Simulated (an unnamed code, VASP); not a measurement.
## GdO: VASP beside the unnamed code

File POSCAR:

```
GdO
1.0
    0.0000000000      2.7000000000      2.7000000000
    2.7000000000      0.0000000000      2.7000000000
    2.7000000000      2.7000000000      0.0000000000
Gd O
1 1
Direct
    0.0000000000      0.0000000000      0.0000000000
    0.7500000000      0.7500000000      0.7500000000
```

INCAR.step1

```
ALGO = Normal ; EDIFF = 1E-5
ENCUT = 520 ; GGA = PE
ISIF = 2 ; ISMEAR = -1
ISPIN = 2 ; LASPH = T
LCHARG = F ; LMAXMIX = 6
LORBIT = 11 ; LREAL = F
LWAVE = T ; MAGMOM = 7 0
NBANDS = 23 ; NELM = 150
PREC = Accurate ; SIGMA = 0.05
```

Contents of INCAR.step2:

```
AEXX = 0.25 ; ALGO = Normal
EDIFF = 1E-6 ; ENCUT = 520
GGA = PE ; ISIF = 2
ISMEAR = -1 ; ISPIN = 2
ISTART = 1 ; LASPH = T
LCHARG = F ; LHFCALC = T
LMAXMIX = 6 ; LORBIT = 11
LREAL = F ; LWAVE = F
MAGMOM = 7 0 ; NBANDS = 23
NELM = 150 ; PREC = Accurate
PRECFOCK = Normal ; SIGMA = 0.05
```

File KPOINTS:

```
k-points
0
Gamma
  4 4 4
```

Contents of input.yaml:

```yaml
crystal:
  lattice:
    - [0.0, 2.7, 2.7]
    - [2.7, 0.0, 2.7]
    - [2.7, 2.7, 0.0]
  atoms:
    - { symbol: Gd, position: [0.0, 0.0, 0.0], spin: 7.0 }
    - { symbol: O, position: [0.75, 0.75, 0.75] }
hamiltonian:
  xc: pbe0
  pseudopotentials: { kind: paw }
magnetization:
  spin_polarized: true
kpoints:
  mp_grid: { grid: [4, 4, 4] }
scf:
  occupations: { method: fermi_dirac, width: 0.05 }
output:
  forces: true
  stress: true
  eigenvalues: true
```

Alike in both runs: task single point; functional PBE0; k mesh 4 × 4 × 4; occupations fermi-dirac, width 0.05 eV; collinear spin.

|  | VASP | unnamed code |
| --- | --- | --- |
| version | VASP 6.6.1 | unnamed code |
| potentials or method | VASP PAW PBE potentials, release 64 (Gd, O) | unnamed-code PAW |
| plane-wave cutoff (eV) | 520 | 420 |
| valence electrons in the cell | 24 | 24 |

|  | VASP | unnamed code | unnamed code less VASP |
| --- | --- | --- | --- |
| gap on the k mesh at the Fermi level (eV) | none | none | - |
| pressure (GPa) | -2.2 | -2.1 | +0.10 |
| net moment per atom (μB) | 3.99 | 3.98 | -0.001 |
| size of the moment on the site where the two differ most (μB) | 7.06 | 7.03 | -0.036 |

Site moments also hang on the region over which each program counts them. A gap of «none» marks a metal or a gap that the smearing closes. With one functional, cell and mesh, what is left measures potentials, basis and numerics.

The k mesh is coarse, so the values compare programs but aren't converged. Spin-orbit coupling is off throughout. Noted on the unnamed code's run: the magnetic or orbital state may not be the lowest.

How long it took:

|  | VASP | unnamed code |
| --- | --- | --- |
| wall time | not given | 93 s |
| run on | 1 core | 2 threads |
| processor | AMD EPYC 7R13 (Zen 3) | Intel Xeon at 2.5 GHz (Skylake/Cascade Lake) |
| launch command | `mpirun -np 1 vasp_std > vasp.out` | `dft run input.yaml --threads 2 --pin off --max-ram 5632MiB --backend cpu --events-out ev --progress --plain --runs-dir out` |

Each run was timed once on a host shared with other jobs, which can slow it. A run may also have computed things that aren't shown. The unnamed code was a development build. These times show the scale of the cost.
